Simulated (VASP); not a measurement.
# Ir (P6_3/mmc) in VASP: a series of runs

The runs below take Ir through single point, relaxation of cell and atoms, with PBE.

All numbers are computed with VASP 6.6.1; they aren't measurements. Logs are shortened: lines on timing, memory, paths and dates and some standing lists are left out, and cuts for length are marked.

## 1. The cell of the first run

The structure is hexagonal, space group P6_3/mmc (No. 194). The conventional cell has a = 2.748 Å, b = 2.748 Å, c = 4.453 Å, α = 90.00°, β = 90.00°, γ = 120.00°. Ir (site symmetry -6m2) has 12 Ir at 2.73 to 2.75 Å within 3.6 Å.

This isn't the form of Ir at room conditions, which is fcc.

## 2. Single point, PBE

INCAR reads:

```
PREC     = Accurate       # precision mode
ENCUT    = 520            # plane-wave cutoff, eV
EDIFF    = 1E-6           # SCF threshold, eV
ISMEAR   = 0              # smearing method
SIGMA    = 0.1            # smearing width, eV
LREAL    = F              # projectors in reciprocal space
LASPH    = T              # aspherical terms in the spheres
NELM     = 100            # most SCF steps
ALGO     = Normal         # electronic algorithm
ISIF     = 2              # what is computed and relaxed
LWAVE    = F              # write WAVECAR
LCHARG   = F              # write CHGCAR
GGA      = PE             # functional
NBANDS   = 16             # bands
```

KPOINTS reads:

```
Automatic mesh
0
Gamma
  18 18 10
```

POSCAR reads:

```
Ir
1.0
    2.7480478480      0.0000000000      0.0000000000
   -1.3740239240      2.3798792472      0.0000000000
    0.0000000000      0.0000000000      4.4534459500
Ir
2
Direct
    0.3333333333      0.6666666667      0.2500000000
    0.6666666667      0.3333333333      0.7500000000
```

Potentials or basis: VASP PAW PBE potentials, release 64 (Ir).

Run with:

```
$ cat potpaw_PBE.64/Ir/POTCAR > POTCAR
$ mpirun -np 1 vasp_std > vasp.out
```

OUTCAR:

```text
PREC = Accurate
   ENCUT = 520
   EDIFF = 1E-6
   ISMEAR = 0
   LREAL = F
   LASPH = T
   NELM = 100
   ISIF = 2
   GGA = PE

 ion  position               nearest neighbor table
   1  0.333  0.667  0.250-   2 2.73   2 2.73   2 2.73   2 2.73   2 2.73   2 2.73
   2  0.667  0.333  0.750-   1 2.73   1 2.73   1 2.73   1 2.73   1 2.73   1 2.73

  LATTYP: Found a hexagonal cell.
 ALAT       =     2.7480478480
 C/A-ratio  =     1.6205853014

  Lattice vectors:

 A1 = (   2.7480478480,   0.0000000000,   0.0000000000)
 A2 = (  -1.3740239240,   2.3798792472,   0.0000000000)
 A3 = (   0.0000000000,   0.0000000000,   4.4534459500)

Analysis of symmetry for initial positions (statically):
=====================================================================
 Subroutine PRICEL returns:
 Original cell was already a primitive cell.

 Routine SETGRP: Setting up the symmetry group for a
 hexagonal supercell.

 Subroutine GETGRP returns: Found 24 space group operations
 (whereof 12 operations were pure point group operations)
 out of a pool of 24 trial point group operations.

The static configuration has the point symmetry D_3d.
 The point group associated with its full space group is D_6h.

Analysis of symmetry for dynamics (positions and initial velocities):
=====================================================================
 Subroutine PRICEL returns:
 Original cell was already a primitive cell.

 Routine SETGRP: Setting up the symmetry group for a
 hexagonal supercell.

 Subroutine GETGRP returns: Found 24 space group operations
 (whereof 12 operations were pure point group operations)
 out of a pool of 24 trial point group operations.

The dynamic configuration has the point symmetry D_3d.
 The point group associated with its full space group is D_6h.

 Subroutine INISYM returns: Found 24 space group operations
 (whereof 12 operations are pure point group operations),
 and found     1 'primitive' translations

----------------------------------------------------------------------------------------

                                     Primitive cell

  volume of cell :      29.1256

  direct lattice vectors                    reciprocal lattice vectors
     2.748047848  0.000000000  0.000000000     0.363894683  0.210094693  0.000000000
    -1.374023924  2.379879247  0.000000000     0.000000000  0.420189386  0.000000000
     0.000000000  0.000000000  4.453445950     0.000000000  0.000000000  0.224545220

  length of vectors
     2.748047848  2.748047848  4.453445950     0.420189386  0.420189386  0.224545220
[... 81 lines left out ...]
   EDIFF  = 0.1E-05   stopping-criterion for ELM
   LREAL  =      F    real-space projection
   EDIFFG = 0.1E-04   stopping-criterion for IOM
   NSW    =      0    number of steps for IOM
   IBRION =     -1    ionic relax: 0-MD 1-quasi-New 2-CG
   NFREE  =      0    steps in history (QN), initial steepest desc. (CG)
   ISIF   =      2    stress and relaxation
   ISYM   =      2    0-nonsym 1-usesym 2-fastsym
   POTIM  = 0.5000    time-step for ionic-motion
   TEBEG  =    0.0;   TEEND  =   0.0 temperature during run
   PSTRESS=    0.0 pullay stress
   NELECT =      18.0000    total number of electrons
   NUPDOWN=      -1.0000    fix difference up-down
   EMIN   =  10.00;   EMAX   =-10.00  energy-range for DOS
   EFERMI =   0.00;   METHOD = LEGACY
   ISMEAR =     0;   SIGMA  =   0.10  broadening in eV -4-tet -1-fermi 0-gaus
   EFERMI_NEDOS =   21; number of points for ismear=-14 and -15
   IALGO  =     38    algorithm
   IMIX   =      4    mixing-type and parameters
     AMIX     =   0.40;   BMIX     =  1.00
     AMIX_MAG =   1.60;   BMIX_MAG =  1.00
  volume/ion in A,a.u.               =      14.56        98.27
  Fermi-wavevector in a.u.,A,eV,Ry     =   1.394464  2.635154 26.456922  1.944529
  Thomas-Fermi vector in A             =   2.518010
   LORBIT       =      0    0 simple, 1 ext, 2 COOP (PROOUT), +10 PAW based schemes
   GGA     = PE    functional components
   LHFCALC =     F    Hartree Fock is set to
   AEXX    =    0.0000 exact exchange contribution
   IVDW    =     0    specifies the selected vdW correction
   LEPSILON=     F    determine dielectric tensor
   LRPA    =     F    only Hartree local field effects (RPA)
 non-spin polarized calculation
 Gauss-broadening in eV      SIGMA  =   0.10
  energy-cutoff  :      520.00
  volume of cell :       29.13
 maximum number of plane-waves:       798
   NGX = 11   NGY = 11   NGZ = 17

 number of electron      18.0000000 magnetization

 Free energy of the ion-electron system (eV)
  ---------------------------------------------------
  ext. energy  EPLUGINS =         0.00000000
  ---------------------------------------------------
  free energy    TOTEN  =       -17.55868707 eV

  energy without entropy =      -17.54808606  energy(sigma->0) =      -17.55338657

 E-fermi :  10.0341     XC(G=0): -13.8158

 val. band max:       10.0299969013   @ k =   0.3889   0.0000   0.0000
 cond. band min:      10.0447595516   @ k =   0.3333   0.0000   0.4000
 fundamental gap:      0.0147626503
 Fermi energy:        10.0341026210

 k-point     1 :       0.0000    0.0000    0.0000
  band No.  band energies     occupation
      1      -0.8997      2.00000
      2       2.1367      2.00000
      3       6.2457      2.00000
      4       6.3410      2.00000
      5       6.3410      2.00000
      6       6.9716      2.00000
[... 433 lines left out ...]
      3       3.5008      2.00000
      4       5.9537      2.00000
      5       6.1124      2.00000
      6       6.5912      2.00000
[... 8 lines left out ...]
     15      20.3911      0.00000
     16      23.0866      0.00000

 [... further k-points ...]

------------------------ aborting loop because EDIFF is reached ----------------------------------------

  FORCE on cell =-STRESS in cart. coord.  units (eV):
  Direction    XX          YY          ZZ          XY          YZ          ZX
  --------------------------------------------------------------------------------------
  -------------------------------------------------------------------------------------
  Total        0.0866547      0.0866547      0.0858240      0.0000000      0.0000000      0.0000000
  in kB        4.7668030      4.7668030      4.7211055      0.0000000      0.0000000      0.0000000
  external PRESSURE =       4.7515705 kB  Pullay stress =       0.0000000 kB

 VOLUME and BASIS-vectors are now :
 -----------------------------------------------------------------------------
  energy-cutoff  :      520.00
  volume of cell :       29.13
      direct lattice vectors                 reciprocal lattice vectors
     2.748047848  0.000000000  0.000000000     0.363894683  0.210094693  0.000000000
    -1.374023924  2.379879247  0.000000000     0.000000000  0.420189386  0.000000000
     0.000000000  0.000000000  4.453445950     0.000000000  0.000000000  0.224545220

 POSITION                                       TOTAL-FORCE (eV/Angst)
 -----------------------------------------------------------------------------------
     -0.00000      1.58659      1.11336         0.000000     -0.000000      0.000000
      1.37402      0.79329      3.34008        -0.000000      0.000000      0.000000
 -----------------------------------------------------------------------------------
    total drift:                                0.000000     -0.000000     -0.000000

  FREE ENERGIE OF THE ION-ELECTRON SYSTEM (eV)
  ---------------------------------------------------
  free  energy   TOTEN  =       -17.5586870714 eV

  energy  without entropy=      -17.5480860640  energy(sigma->0) =      -17.55338657
```

OSZICAR:

```text
N       E                     dE             d eps       ncg     rms          rms(c)
DAV:   1     0.141388142353E+03    0.14139E+03   -0.84393E+03  7104   0.113E+03
DAV:   2    -0.149162447142E+02   -0.15630E+03   -0.14076E+03  7112   0.305E+02
DAV:   3    -0.186240939828E+02   -0.37078E+01   -0.36478E+01  9712   0.556E+01
DAV:   4    -0.186643470513E+02   -0.40253E-01   -0.40237E-01  8184   0.495E+00
DAV:   5    -0.186654579412E+02   -0.11109E-02   -0.11109E-02  9784   0.857E-01    0.204E+01
DAV:   6    -0.177372662287E+02    0.92819E+00   -0.11836E+00  8944   0.141E+01    0.836E+00
DAV:   7    -0.175704482534E+02    0.16682E+00   -0.36799E-01  9656   0.741E+00    0.210E+00
DAV:   8    -0.175631126447E+02    0.73356E-02   -0.54625E-03  7984   0.657E-01    0.118E+00
DAV:   9    -0.175586734430E+02    0.44392E-02   -0.47759E-03  9304   0.863E-01    0.196E-02
DAV:  10    -0.175586818119E+02   -0.83689E-05   -0.31287E-05 10520   0.479E-02    0.113E-02
DAV:  11    -0.175586867825E+02   -0.49706E-05   -0.21649E-06  9064   0.123E-02    0.176E-03
DAV:  12    -0.175586870714E+02   -0.28892E-06   -0.88818E-08  5952   0.286E-03
   1 F= -.17558687E+02 E0= -.17553387E+02  d E =-.106010E-01
```

Wall time 2.5 min (1 thread of AMD EPYC 7R43 (Zen 3), shared host); peak memory 0.17 GiB.

What came out:

- Free energy: -17.5587 eV
- Pressure: 0.5 GPa
- Band gap on the k mesh: zero (bands 9 and 10 overlap by 3.18 eV)

Levels at points of the mesh, in eV from the Fermi level:
| k point | band 7 | band 8 | band 9 | band 10 | band 11 | band 12 |
| --- | --- | --- | --- | --- | --- | --- |
| (0.00, 0.00, 0.00) | -3.06 | -2.30 | -2.30 | -0.75 | 0.25 | 0.25 |
| (0.50, 0.00, 0.00) | -2.88 | 0.66 | 0.92 | 1.06 | 2.84 | 4.27 |
| (0.00, 0.00, 0.50) | -3.81 | -3.81 | -0.47 | -0.47 | -0.47 | -0.47 |
| (0.50, 0.00, 0.50) | -0.93 | -0.93 | 0.90 | 0.90 | 1.97 | 1.97 |

Caveat: spin-orbit coupling is left out, which moves the levels of the heavy elements.

## 3. Relaxation of cell and atoms, PBE

INCAR reads:

```
ALGO = Fast
EDIFF = 1E-6
EDIFFG = -0.01
ENCUT = 600
GGA = PE
IBRION = 2
ISIF = 3
ISMEAR = 0
LASPH = True
LCHARG = False
LREAL = False
LWAVE = False
NELM = 60
NSW = 80
PREC = Accurate
SIGMA = 0.1
```

KPOINTS reads:

```
k-points
0
Gamma
  18 18 10
```

POSCAR reads:

```
Ir
1.0
    2.7455596447      0.0000000000      0.0000000000
   -1.3727798224      2.3777243999      0.0000000000
    0.0000000000      0.0000000000      4.4526058987
Ir
2
Direct
    0.3333333333      0.6666666667      0.2500000000
    0.6666666667      0.3333333333      0.7500000000
```

Potentials or basis: VASP PAW PBE potentials, release 64 (Ir).

Run with:

```
$ cat potpaw_PBE.64/Ir/POTCAR > POTCAR
$ mpirun -np 1 vasp_std > vasp.out
```

Wall time 10 min (1 thread of AMD EPYC 7R43 (Zen 3), shared host); peak memory 0.2 GiB.

It converged, with:

| Property | Result |
| --- | --- |
| Free energy | -17.5592 eV |
| Relaxed volume | 14.59 Å³/atom |
| Relaxed cell | a = 2.750 Å, b = 2.750 Å, c = 4.455 Å, α = 90.00°, β = 90.00°, γ = 120.00° |
| Space group after relaxing (to 0.1 Å) | P6_3/mmc (No. 194) |
| Energy gained by relaxing | 0.2 meV/atom |
| Ionic steps | 6 |
| Pressure after relaxing | 0.0 GPa |
| Band gap on the k mesh | zero (bands 9 and 10 overlap by 3.17 eV) |

Step by step:
```tsv
step	energy change (eV)	largest force (eV/Å)	pressure (GPa)	volume (Å³)
1	0.0000	0.0000	1.14	29.07
2	0.0036	0.0000	-3.80	29.51
3	-0.0004	0.0000	0.07	29.17
4	-0.0004	0.0000	-0.06	29.18
5	-0.0004	0.0000	-0.04	29.17
6	-0.0004	0.0000	-0.01	29.17
```

Final structure:
```cif
data_structure
_symmetry_space_group_name_H-M 'P 1'
_symmetry_Int_Tables_number 1
_cell_length_a 2.7498
_cell_length_b 2.7498
_cell_length_c 4.4552
_cell_angle_alpha 90.000
_cell_angle_beta 90.000
_cell_angle_gamma 120.000
_cell_volume 29.17
loop_
_atom_site_label
_atom_site_type_symbol
_atom_site_fract_x
_atom_site_fract_y
_atom_site_fract_z
_atom_site_occupancy
Ir1 Ir 0.33333 0.66667 0.25000 1
Ir2 Ir 0.66667 0.33333 0.75000 1
```

Levels at points of the mesh, in eV from the Fermi level:
```
           k point  band 7  band 8  band 9  band 10  band 11  band 12
(0.00, 0.00, 0.00)   -3.05   -2.30   -2.30    -0.74     0.25     0.25
(0.50, 0.00, 0.00)   -2.87    0.66    0.91     1.06     2.83     4.26
(0.00, 0.00, 0.50)   -3.80   -3.80   -0.47    -0.47    -0.47    -0.47
(0.50, 0.00, 0.50)   -0.92   -0.92    0.90     0.90     1.96     1.96
```

Caveat: spin-orbit coupling is left out, which moves the levels of the heavy elements.
